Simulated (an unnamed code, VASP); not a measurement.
# CdPtC6N6: VASP beside the unnamed code

Contents of INCAR:

```
SYSTEM = CdPtC6N6
  PREC = Accurate
  ENCUT = 520
  EDIFF = 1E-7
  ISMEAR = -1
  SIGMA = 0.05
  LREAL = .FALSE.
  LASPH = .TRUE.
  NELM = 60
  ALGO = Normal
  ISIF = 2
  LWAVE = .FALSE.
  LCHARG = .FALSE.
  GGA = PE
  IBRION = 2
  NSW = 80
  EDIFFG = -0.02
  KPAR = 2
```

The input KPOINTS:

```
regular mesh
0
G
  5 5 5
  0 0 0
```

Contents of POSCAR:

```
CdPtC6N6
1.0
    0.0000000000      5.4614000000      5.4614000000
    5.4614000000      0.0000000000      5.4614000000
    5.4614000000      5.4614000000      0.0000000000
Cd Pt C N
1 1 6 6
Direct
    0.5000000000      0.5000000000      0.5000000000
    0.0000000000      0.0000000000      0.0000000000
    0.8137000000      0.1863000000      0.8137000000
    0.8137000000      0.1863000000      0.1863000000
    0.1863000000      0.8137000000      0.1863000000
    0.1863000000      0.8137000000      0.8137000000
    0.8137000000      0.8137000000      0.1863000000
    0.1863000000      0.1863000000      0.8137000000
    0.7145000000      0.2855000000      0.7145000000
    0.7145000000      0.2855000000      0.2855000000
    0.2855000000      0.7145000000      0.2855000000
    0.2855000000      0.7145000000      0.7145000000
    0.7145000000      0.7145000000      0.2855000000
    0.2855000000      0.2855000000      0.7145000000
```

Input for the unnamed code:

```yaml
crystal:
  lattice:
    - [0.0, 5.4614, 5.4614]
    - [5.4614, 0.0, 5.4614]
    - [5.4614, 5.4614, 0.0]
  atoms:
    - { symbol: Cd, position: [0.5, 0.5, 0.5] }
    - { symbol: Pt, position: [0.0, 0.0, 0.0] }
    - { symbol: C, position: [0.8137, 0.1863, 0.8137] }
    - { symbol: C, position: [0.8137, 0.1863, 0.1863] }
    - { symbol: C, position: [0.1863, 0.8137, 0.1863] }
    - { symbol: C, position: [0.1863, 0.8137, 0.8137] }
    - { symbol: C, position: [0.8137, 0.8137, 0.1863] }
    - { symbol: C, position: [0.1863, 0.1863, 0.8137] }
    - { symbol: "N", position: [0.7145, 0.2855, 0.7145] }
    - { symbol: "N", position: [0.7145, 0.2855, 0.2855] }
    - { symbol: "N", position: [0.2855, 0.7145, 0.2855] }
    - { symbol: "N", position: [0.2855, 0.7145, 0.7145] }
    - { symbol: "N", position: [0.7145, 0.7145, 0.2855] }
    - { symbol: "N", position: [0.2855, 0.2855, 0.7145] }
kpoints:
  mp_grid: { grid: [5, 5, 5] }
scf:
  occupations: { method: fermi_dirac, width: 0.05 }
hamiltonian:
  xc: pbe
  pseudopotentials: { kind: paw }
output:
  forces: true
  stress: true
  populations: true
  efg:
    quadrupole_moments_barn: { "N": 0.02044 }
    contact_densities: true
relax:
  f_tol: 0.02
  max_steps: 60
```

Alike in both runs: task relaxation of the atoms; functional PBE; k mesh 5 × 5 × 5; occupations fermi-dirac, width 0.05 eV; no spin polarisation.

```csv
,VASP,unnamed code
version,VASP 6.6.1,unnamed code
potentials or method,"VASP PAW PBE potentials, release 64 (Cd, Pt, C, N)","plane-wave PAW, scalar-relativistic"
plane-wave cutoff (eV),520,420
valence electrons in the cell,76,92
```

The unnamed code gave:

* gap on the k mesh at the Fermi level, each at its own relaxed structure (eV): 5.38

Q: What did VASP give for the same quantities?

A: gap on the k mesh at the Fermi level, each at its own relaxed structure (eV): 5.35.

VASP's potentials hold 76 valence electrons a cell and the unnamed code's 92, so a difference there can come from the potentials and not from the codes. The unnamed code's warnings: stress scf threshold loose.

Neither program's run includes spin-orbit coupling. Noted on VASP's run: the standard files for N, O and F lose accuracy on very short bonds.

Cost of the runs:

- unnamed code: 113 s of wall time on 1 thread of an Arm Neoverse N1, started by `dft run input.yaml --threads 1 --pin off --max-ram 3072MiB --backend cpu --events-out ev --progress --plain --runs-dir out`.

Each run was timed once on a host shared with other jobs, which can slow it. The unnamed code's time covers its whole relaxation, of 5 steps. The unnamed code was a development build.
